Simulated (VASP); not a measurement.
The system is CoSi2.

```
Co Si
1.0
     0.00000    5.35600    5.35600
     2.67800    0.00000    2.67800
     2.67800    2.67800    0.00000
Co Si
2 4
Direct
  0.00000 0.00000 0.00000
  0.50000 0.00000 0.00000
  0.12500 0.25000 0.25000
  0.37500 0.75000 0.75000
  0.62500 0.25000 0.25000
  0.87500 0.75000 0.75000
```

Base run:

| Property | Result |
| --- | --- |
| Program | VASP 6.6.1 |
| Functional | PBE |
| Potentials or basis | VASP PAW PBE potentials, release 64 (Co, Si) |
| Cutoff | 600 eV |
| k mesh | 4 × 8 × 8 |
| Occupations | fermi-dirac, width 0.05 eV |
| Spin | no spin polarisation |

Its results: band gap on the k mesh zero (bands 17 and 18 overlap by 3.49 eV); pressure 0.2 GPa.

Task: The run is repeated on the same cell with these changes: functional from PBE to r2SCAN; cutoff from 600 eV to 660 eV. What comes out?

Result: Band gap on the k mesh zero (bands 17 and 18 overlap by 3.98 eV); pressure -4.5 GPa.

Caveats: the cell stands under tension (at least some runs); the PAW data sets were made with another functional, which shifts forces and pressure a little (at least some runs).

Wall-clock times with 6 atoms in the input: PBE single point, 2.9 min; r2SCAN single point, 12 min. They ran on one MPI rank of virtual AMD Turin. Launch command: `mpirun -np 1 vasp_std > vasp.out`. This isn't a like-for-like benchmark. The hosts were shared, so the times are rough.
